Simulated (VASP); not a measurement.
Here is a VASP 6.6.1 calculation.

Contents of INCAR:

```
SYSTEM = Ir
PREC = Accurate
ENCUT = 520
EDIFF = 1E-6
ISMEAR = 0
SIGMA = 0.1
LREAL = .False.
LASPH = .True.
NELM = 80
ALGO = Fast
ISIF = 2
LWAVE = .False.
LCHARG = .True.
GGA = PE
LELF = .True.
LVHAR = .True.
NBANDS = 16
```

File KPOINTS:

```
Automatic mesh
0
Gamma
  18 18 14
  0 0 0
```

Contents of POSCAR:

```
Ir
1.0
    1.9933860993      1.9933860993      0.0000000000
   -1.9208113627      1.9208113627      0.0000000000
    0.0000000000      0.0000000000      3.8416227254
Ir
2
Direct
    0.0000000000      0.0000000000      0.0000000000
    0.5000000000      0.5000000000      0.5000000000
```

Potentials or basis: VASP PAW PBE potentials, release 64 (Ir).

Run with:

```console
$ cat potpaw_PBE.64/Ir/POTCAR > POTCAR
$ mpirun -np 1 vasp_std > vasp.out
```

Task: Estimate the pressure.

Result: -3.8 GPa.

Task: Predict the band gap on the k mesh.

Result: Zero (bands 9 and 10 overlap by 3.19 eV).

Stress tensor (GPa, compression positive):
```
-5.62 -8.27  0.00
-8.27 -5.62  0.00
 0.00  0.00 -0.26
```

Caveat: the cell differs from its parent crystal (uniaxial strain along a: +3.0 %); the stress differs along the axes, from -6 to -0 GPa; spin-orbit coupling is left out, which moves the levels of the heavy elements.

Cost: the PBE single point behind this (2 atoms in its input) took 4 min (wall time) on one MPI rank of Intel Xeon Platinum 8259CL (Skylake/Cascade Lake). The host was shared with other jobs.
